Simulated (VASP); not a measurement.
Input of a VASP 6.6.1 run:

File INCAR:

```
ALGO = Normal
DIPOL = 0.5 0.5 0.500
EDIFF = 1E-6
ENCUT = 520
GGA = PE
GGA_COMPAT = F
IDIPOL = 3
ISIF = 2
ISMEAR = 0
ISYM = 0
IVDW = 12
LASPH = T
LCHARG = T
LDIPOL = T
LELF = T
LREAL = F
LVACPOTAV = T
LVHAR = T
LWAVE = F
NBANDS = 22
NELM = 120
NELMDL = -8
PREC = Accurate
SIGMA = 0.1
```

File KPOINTS:

```
k-points
0
Gamma
  15 15 1
```

The input POSCAR:

```
Nb2N
1.0
    3.1149508373      0.0000000000      0.0000000000
   -1.5574754186      2.6976265566      0.0000000000
    0.0000000000      0.0000000000     30.0000000000
Nb N
2 1
Direct
    0.3333333333      0.6666666667      0.5377411681
    0.6666666667      0.3333333333      0.4622588319
    0.0000000000      0.0000000000      0.5000000000
```

Potentials or basis: VASP PAW PBE potentials, release 64 (Nb_sv, N).

The run is started by

```sh
$ cat potpaw_PBE.64/Nb_sv/POTCAR potpaw_PBE.64/N/POTCAR > POTCAR
$ mpirun -np 1 vasp_std > vasp.out
```

Question: Estimate the largest force.

Answer: 0.019 eV/Å.

Question: Predict the band gap on the k mesh.

Answer: Zero (an odd number of electrons rules out a gap without spin polarisation).

Question: Estimate the dispersion energy per atom.

Answer: -0.320 eV.

Forces in eV/Å, atoms in the order of the input:
```
Nb   0.000  0.000 -0.019
Nb   0.000  0.000  0.019
N    0.000  0.000  0.000
```

The PBE+D3(BJ) single point behind this (3 atoms in its input) needed 30 min of wall time on one MPI rank of Intel Xeon 8259CL. The host was shared, so the time is rough.
